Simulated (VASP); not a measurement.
# GaBiSe4 (F-43m) in VASP: notebook

The runs below take GaBiSe4 through relaxation of cell and atoms, single point, with PBE.

All numbers are computed with VASP 6.6.1; they aren't measurements. Logs are shortened: lines on timing, memory, paths and dates and some standing lists are left out, and cuts for length are marked.

**1. The cell of the first run**

The structure is cubic, space group F-43m (No. 216). The conventional cell has a = 8.390 Å, b = 8.390 Å, c = 8.390 Å, α = 90.00°, β = 90.00°, γ = 90.00°. Ga (site symmetry -43m) has 12 Se at 3.48 Å and 4 Bi at 3.63 Å within 4.6 Å. Within 4.6 Å of Bi (site symmetry -43m) lie 12 Se at 3.48 Å and 4 Ga at 3.63 Å. Within 3.9 Å of Se (site symmetry 3m) lie 6 Se at 2.97 Å and 3 Ga at 3.48 Å and 3 Bi at 3.48 Å.

The cell was generated, and may not be a known phase.

**2. Relaxation of cell and atoms, PBE**

Input file INCAR:

```
SYSTEM = GaBiSe4
PREC = Accurate
ENCUT = 500
EDIFF = 1E-7
ISMEAR = 0
SIGMA = 0.15
LREAL = .False.
LASPH = .True.
NELM = 120
ALGO = Normal
ISIF = 3
LWAVE = .False.
LCHARG = .False.
GGA = PE
IBRION = 2
NSW = 36
EDIFFG = -0.08
GGA_COMPAT = .False.
NELMIN = 4
```

Input file KPOINTS:

```
regular mesh
0
Gamma
  3 3 3
  0 0 0
```

Input file POSCAR:

```
GaBiSe4
1.0
    0.0000000000      4.1948320500      4.1948320500
    4.1948320500      0.0000000000      4.1948320500
    4.1948320500      4.1948320500      0.0000000000
Ga Bi Se
1 1 4
Direct
    0.2500000000      0.2500000000      0.2500000000
    0.0000000000      0.0000000000      0.0000000000
    0.1250000000      0.6250000000      0.6250000000
    0.6250000000      0.6250000000      0.6250000000
    0.6250000000      0.1250000000      0.6250000000
    0.6250000000      0.6250000000      0.1250000000
```

Potentials or basis: VASP PAW PBE potentials, release 64 (Ga_d, Bi_d, Se).

Launch:

```
$ cat potpaw_PBE.64/Ga_d/POTCAR potpaw_PBE.64/Bi_d/POTCAR potpaw_PBE.64/Se/POTCAR > POTCAR
$ mpirun -np 1 vasp_std > vasp.out
```

OUTCAR:

```text
SYSTEM = GaBiSe4
   PREC = Accurate
   ENCUT = 500
   EDIFF = 1E-7
   ISMEAR = 0
   LREAL = .False.
   LASPH = .True.
   NELM = 120
   ISIF = 3
   GGA = PE
   IBRION = 2
   NSW = 36
   EDIFFG = -0.08
   NELMIN = 4

 ion  position               nearest neighbor table
   1  0.250  0.250  0.250-
   2  0.000  0.000  0.000-
   3  0.125  0.625  0.625-
   4  0.625  0.625  0.625-
   5  0.625  0.125  0.625-
   6  0.625  0.625  0.125-

  LATTYP: Found a face centered cubic cell.
 ALAT       =     8.3896641000

  Lattice vectors:

 A1 = (   0.0000000000,   4.1948320500,   4.1948320500)
 A2 = (   4.1948320500,   0.0000000000,   4.1948320500)
 A3 = (   4.1948320500,   4.1948320500,   0.0000000000)

Analysis of symmetry for initial positions (statically):
=====================================================================
 Subroutine PRICEL returns:
 Original cell was already a primitive cell.

 Routine SETGRP: Setting up the symmetry group for a
 face centered cubic supercell.

 Subroutine GETGRP returns: Found 24 space group operations
 (whereof 24 operations were pure point group operations)
 out of a pool of 48 trial point group operations.

The static configuration has the point symmetry T_d .

Analysis of symmetry for dynamics (positions and initial velocities):
=====================================================================
 Subroutine PRICEL returns:
 Original cell was already a primitive cell.

 Routine SETGRP: Setting up the symmetry group for a
 face centered cubic supercell.

 Subroutine GETGRP returns: Found 24 space group operations
 (whereof 24 operations were pure point group operations)
 out of a pool of 48 trial point group operations.

The dynamic configuration has the point symmetry T_d .

 Subroutine INISYM returns: Found 24 space group operations
 (whereof 24 operations are pure point group operations),
 and found     1 'primitive' translations

----------------------------------------------------------------------------------------

                                     Primitive cell

  volume of cell :     147.6297

  direct lattice vectors                    reciprocal lattice vectors
     0.000000000  4.194832050  4.194832050    -0.119194283  0.119194283  0.119194283
     4.194832050  0.000000000  4.194832050     0.119194283 -0.119194283  0.119194283
     4.194832050  4.194832050  0.000000000     0.119194283  0.119194283 -0.119194283

  length of vectors
     5.932388377  5.932388377  5.932388377     0.206450555  0.206450555  0.206450555

  position of ions in fractional coordinates (direct lattice)
     0.250000000  0.250000000  0.250000000
     0.000000000  0.000000000  0.000000000
[... 50 lines left out ...]
   dimension x,y,z NGXF=    96 NGYF=   96 NGZF=   96
   ions per type =               1   1   4
   NGX,Y,Z   is equivalent  to a cutoff of  13.45, 13.45, 13.45 a.u.
   NGXF,Y,Z  is equivalent  to a cutoff of  26.90, 26.90, 26.90 a.u.
 SYSTEM =  GaBiSe4
   PREC   = accura    normal or accurate (medium, high low for compatibility)
   ISTART =      0    job   : 0-new  1-cont  2-samecut
   ICHARG =      2    charge: 1-file 2-atom 10-const
   ISPIN  =      1    spin polarized calculation?
   LNONCOLLINEAR =      F non collinear calculations
   LSORBIT =      F    spin-orbit coupling
   LASPH  =      T    aspherical Exc in radial PAW
   ENCUT  =  500.0 eV  36.75 Ry    6.06 a.u.  10.82 10.82 10.82*2*pi/ulx,y,z
   NELM   =    120;   NELMIN=  4; NELMDL= -5     # of ELM steps
   EDIFF  = 0.1E-06   stopping-criterion for ELM
   LREAL  =      F    real-space projection
   EDIFFG = -.8E-01   stopping-criterion for IOM
   NSW    =     36    number of steps for IOM
   IBRION =      2    ionic relax: 0-MD 1-quasi-New 2-CG
   NFREE  =      1    steps in history (QN), initial steepest desc. (CG)
   ISIF   =      3    stress and relaxation
   ISYM   =      2    0-nonsym 1-usesym 2-fastsym
   POTIM  = 0.5000    time-step for ionic-motion
   TEBEG  =    0.0;   TEEND  =   0.0 temperature during run
   PSTRESS=    0.0 pullay stress
   NELECT =      52.0000    total number of electrons
   NUPDOWN=      -1.0000    fix difference up-down
   EMIN   =  10.00;   EMAX   =-10.00  energy-range for DOS
   EFERMI =   0.00;   METHOD = LEGACY
   ISMEAR =     0;   SIGMA  =   0.15  broadening in eV -4-tet -1-fermi 0-gaus
   EFERMI_NEDOS =   21; number of points for ismear=-14 and -15
   IALGO  =     38    algorithm
   IMIX   =      4    mixing-type and parameters
     AMIX     =   0.40;   BMIX     =  1.00
     AMIX_MAG =   1.60;   BMIX_MAG =  1.00
  volume/ion in A,a.u.               =      24.60       166.04
  Fermi-wavevector in a.u.,A,eV,Ry     =   1.156160  2.184826 18.186997  1.336707
  Thomas-Fermi vector in A             =   2.292783
   LORBIT       =      0    0 simple, 1 ext, 2 COOP (PROOUT), +10 PAW based schemes
   GGA     = PE    functional components
   LHFCALC =     F    Hartree Fock is set to
   AEXX    =    0.0000 exact exchange contribution
   IVDW    =     0    specifies the selected vdW correction
   LEPSILON=     F    determine dielectric tensor
   LRPA    =     F    only Hartree local field effects (RPA)
 conjugate gradient relaxation of ions
 non-spin polarized calculation
 Gauss-broadening in eV      SIGMA  =   0.15
  energy-cutoff  :      500.00
  volume of cell :      147.63
 maximum number of plane-waves:      3765
 NGX is ok and might be reduce to    48

--------------------------------------- Ionic step        1  -------------------------------------------

 number of electron      52.0000001 magnetization

 Free energy of the ion-electron system (eV)
  ---------------------------------------------------
  ext. energy  EPLUGINS =         0.00000000
  ---------------------------------------------------
  free energy    TOTEN  =       -18.39669940 eV

  energy without entropy =      -18.34029727  energy(sigma->0) =      -18.36849834

 E-fermi :   5.0878     XC(G=0):  -9.9899

 val. band max:        5.0509027275   @ k =  -0.3333   0.3333   0.0000
 cond. band min:       5.2312714926   @ k =  -0.3333   0.3333   0.0000
 fundamental gap:      0.1803687651
 Fermi energy:         5.0877728351

 k-point     1 :       0.0000    0.0000    0.0000
  band No.  band energies     occupation
      1     -18.5838      2.00000
      2     -18.5838      2.00000
      3     -18.5838      2.00000
      4     -18.5766      2.00000
      5     -18.5766      2.00000
      6     -10.0800      2.00000
[... 284 lines left out ...]
--------------------------------------- Ionic step        5  -------------------------------------------

 number of electron      51.9999986 magnetization

 Free energy of the ion-electron system (eV)
  ---------------------------------------------------
  ext. energy  EPLUGINS =         0.00000000
  ---------------------------------------------------
  free energy    TOTEN  =       -18.45787846 eV

  energy without entropy =      -18.42124273  energy(sigma->0) =      -18.43956059

 E-fermi :   5.4263     XC(G=0): -10.1369

 val. band max:        5.3617960246   @ k =  -0.3333   0.3333   0.0000
 cond. band min:       5.6703244068   @ k =   0.3333   0.3333   0.0000
 fundamental gap:      0.3085283822
 Fermi energy:         5.4263097955

 k-point     1 :       0.0000    0.0000    0.0000
  band No.  band energies     occupation
      1     -18.1260      2.00000
      2     -18.1260      2.00000
      3     -18.1260      2.00000
      4     -18.1163      2.00000
      5     -18.1163      2.00000
      6     -10.0772      2.00000
[... 158 lines left out ...]
  FREE ENERGIE OF THE ION-ELECTRON SYSTEM (eV)
  ---------------------------------------------------
  free  energy   TOTEN  =       -18.4578784603 eV

  energy  without entropy=      -18.4212427297  energy(sigma->0) =      -18.43956059

 reached required accuracy - stopping structural energy minimisation
```

CONTCAR:

```text
GaBiSe4
   1.00000000000000
     0.0000000000000000    4.1487099821634335    4.1487099821634335
     4.1487099821634335   -0.0000000000000000    4.1487099821634335
     4.1487099821634335    4.1487099821634335   -0.0000000000000000
  Ga              Bi              Se
     1     1     4
Direct
     0.2500000000000000    0.2500000000000000    0.2500000000000000
     0.0000000000000000    0.0000000000000000    0.0000000000000000
     0.1118405017922264    0.6293864994025912    0.6293864994025912
     0.6293864994025912    0.6293864994025912    0.6293864994025912
     0.6293864994025912    0.1118405017922264    0.6293864994025912
     0.6293864994025912    0.6293864994025912    0.1118405017922264

  0.00000000E+00  0.00000000E+00  0.00000000E+00
  0.00000000E+00  0.00000000E+00  0.00000000E+00
  0.00000000E+00  0.00000000E+00  0.00000000E+00
  0.00000000E+00  0.00000000E+00  0.00000000E+00
  0.00000000E+00  0.00000000E+00  0.00000000E+00
  0.00000000E+00  0.00000000E+00  0.00000000E+00
```

Wall time 3 min (1 thread of Intel Xeon (Emerald Rapids), shared host); peak memory 0.34 GiB.

Results:

| Item | Value |
| --- | --- |
| Free energy | -18.4579 eV |
| Relaxed volume | 23.80 Å³/atom |
| Relaxed cell | a = 5.867 Å, b = 5.867 Å, c = 5.867 Å, α = 60.00°, β = 60.00°, γ = 60.00° |
| Space group after relaxing (to 0.1 Å) | F-43m (No. 216) |
| Energy gained by relaxing | 10.2 meV/atom |
| Ionic steps | 5 |
| Pressure after relaxing | 0.3 GPa |
| Band gap on the k mesh | zero (bands 26 and 27 overlap by 1.17 eV) |

The path:
| step | energy change (eV) | largest force (eV/Å) | pressure (GPa) | volume (Å³) |
| --- | --- | --- | --- | --- |
| 1 | 0.0000 | 0.2444 | -1.56 | 147.63 |
| 2 | -0.0327 | 0.2181 | 0.24 | 142.57 |
| 3 | -0.0327 | 0.2165 | 0.33 | 142.35 |
| 4 | -0.0432 | 0.1864 | 0.31 | 142.46 |
| 5 | -0.0612 | 0.0136 | 0.34 | 142.81 |

Final structure:
```cif
data_structure
_symmetry_space_group_name_H-M 'P 1'
_symmetry_Int_Tables_number 1
_cell_length_a 5.8672
_cell_length_b 5.8672
_cell_length_c 5.8672
_cell_angle_alpha 60.000
_cell_angle_beta 60.000
_cell_angle_gamma 60.000
_cell_volume 142.81
loop_
_atom_site_label
_atom_site_type_symbol
_atom_site_fract_x
_atom_site_fract_y
_atom_site_fract_z
_atom_site_occupancy
Ga1 Ga 0.25000 0.25000 0.25000 1
Bi1 Bi 0.00000 0.00000 0.00000 1
Se1 Se 0.11184 0.62939 0.62939 1
Se2 Se 0.62939 0.62939 0.62939 1
Se3 Se 0.62939 0.11184 0.62939 1
Se4 Se 0.62939 0.62939 0.11184 1
```

Levels at points of the mesh, in eV from the Fermi level:
| k point | band 23 | band 24 | band 25 | band 26 | band 27 | band 28 |
| --- | --- | --- | --- | --- | --- | --- |
| (0.00, 0.00, 0.00) | -1.29 | -1.29 | -1.29 | 1.10 | 1.10 | 1.10 |

Caveat: the k points lie up to 0.44 Å⁻¹ apart in the final cell, too coarse for converged energies and pressures of a metal; spin-orbit coupling is left out, which moves the levels of the heavy elements.

**3. Single point, PBE**

This run uses another cell than the first one, of 23.79 Å³/atom.

Input file INCAR:

```
SYSTEM = GaBiSe4
PREC = Accurate ; ENCUT = 500
EDIFF = 1E-6 ; ISMEAR = 0
SIGMA = 0.15 ; LREAL = .FALSE.
LASPH = .TRUE. ; NELM = 120
ALGO = Normal ; ISIF = 2
LWAVE = .FALSE. ; LCHARG = .FALSE.
GGA = PE ; NBANDS = 35
GGA_COMPAT = .FALSE.
```

Input file KPOINTS:

```
Automatic mesh
0
G
  3 3 3
  0 0 0
```

Input file POSCAR:

```
GaBiSe4
1.0
    0.0000000000      4.1480962846      4.1480962846
    4.1480962846      0.0000000000      4.1480962846
    4.1480962846      4.1480962846      0.0000000000
Ga Bi Se
1 1 4
Direct
    0.7500000000      0.7500000000      0.7500000000
    0.0000000000      0.0000000000      0.0000000000
    0.8883561632      0.3705479456      0.3705479456
    0.3705479456      0.3705479456      0.3705479456
    0.3705479456      0.8883561632      0.3705479456
    0.3705479456      0.3705479456      0.8883561632
```

Potentials or basis: VASP PAW PBE potentials, release 64 (Ga_d, Bi_d, Se).

Launch:

```
$ cat potpaw_PBE.64/Ga_d/POTCAR potpaw_PBE.64/Bi_d/POTCAR potpaw_PBE.64/Se/POTCAR > POTCAR
$ mpirun -np 1 vasp_std > vasp.out
```

Wall time 70 s (1 thread of Intel Xeon 8481C, shared host); peak memory 0.31 GiB.

The run converged. Its results:

```yaml
Free_energy: -18.4571 eV
Pressure: 0.4 GPa
Largest_force: 0.007 eV/Å
Band_gap_on_the_k_mesh: zero (bands 26 and 27 overlap by 1.17 eV)
```

Forces on the atoms (eV/Å):
```
Ga   0.000  0.000  0.000
Bi   0.000  0.000  0.000
Se  -0.004  0.004  0.004
Se  -0.004 -0.004 -0.004
Se   0.004 -0.004  0.004
Se   0.004  0.004 -0.004
```

Levels at points of the mesh, in eV from the Fermi level:
| k point | band 21 | band 22 | band 23 | band 24 | band 25 | band 26 | band 27 | band 28 | band 29 | band 30 |
| --- | --- | --- | --- | --- | --- | --- | --- | --- | --- | --- |
| (0.00, 0.00, 0.00) | -3.59 | -3.59 | -1.29 | -1.29 | -1.29 | 1.10 | 1.10 | 1.10 | 1.82 | 1.82 |

Caveat: the k points lie up to 0.44 Å⁻¹ apart, too coarse for converged energies and pressures of a metal; spin-orbit coupling is left out, which moves the levels of the heavy elements.

(Continued in part 2 of 2.)

The gap in the log of VASP goes by the Fermi energy; the results here count the filled bands.